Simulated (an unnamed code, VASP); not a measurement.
**Two plane-wave programs on Bi2Te3**

```
Bi Te
1.0
     2.20850    1.27508    9.94667
    -2.20850    1.27508    9.94667
     0.00000   -2.55016    9.94667
Bi Te
2 3
Direct
  0.81200 0.81200 0.81200
  0.40200 0.40200 0.40200
  0.61100 0.61100 0.61100
  0.20000 0.20000 0.20000
  0.00000 0.00000 0.00000
```

Alike in both runs: task single point; functional PBEsol; k mesh 12 × 12 × 12; occupations gaussian, width 0.15 eV; no spin polarisation.

|  | VASP | unnamed code |
| --- | --- | --- |
| version | VASP 6.6.1 | unnamed code |
| potentials or method | VASP PAW PBE potentials, release 64 (Bi_d, Te) | scalar-relativistic, plane waves, PAW |
| plane-wave cutoff (eV) | 500 | 420 |
| valence electrons in the cell | 48 | 78 |

```tsv
	VASP	unnamed code	unnamed code less VASP
gap on the k mesh at the Fermi level (eV)	none	none	-
pressure (GPa)	-0.8	-0.8	-0.01
traceless stress, the component that is largest in VASP (GPa)	-0.52	-0.51	+0.008
rms of the force components (eV/Å)	0.475	0.470	-0.0058
```

VASP's potentials were made for PBE, not for PBEsol. Atom by atom the forces differ by 0.007 eV/Å (rms over components). A gap of «none» marks a metal or a gap that the smearing closes. With one functional, cell and mesh, what is left measures potentials, basis and numerics. VASP's potentials hold 48 valence electrons a cell and the unnamed code's 78, so a difference there can come from the potentials and not from the codes.

Spin-orbit coupling is off throughout.

Run times:

|  | VASP | unnamed code |
| --- | --- | --- |
| wall time | not given | 159 s |
| run on | 8 cores (one MPI rank each) | 1 thread |
| processor | AMD EPYC 7R13 (Zen 3) | Intel Xeon Platinum 8259CL (Skylake/Cascade Lake) |
| launch command | `mpirun -np 8 vasp_std > vasp.out` | `dft run input.yaml --threads 1 --pin off --max-ram 2560MiB --backend cpu --events-out ev --progress --plain --runs-dir out` |

Each run was timed once on a host shared with other jobs, which can slow it. A run may also have computed things that aren't shown. The unnamed code was a development build.
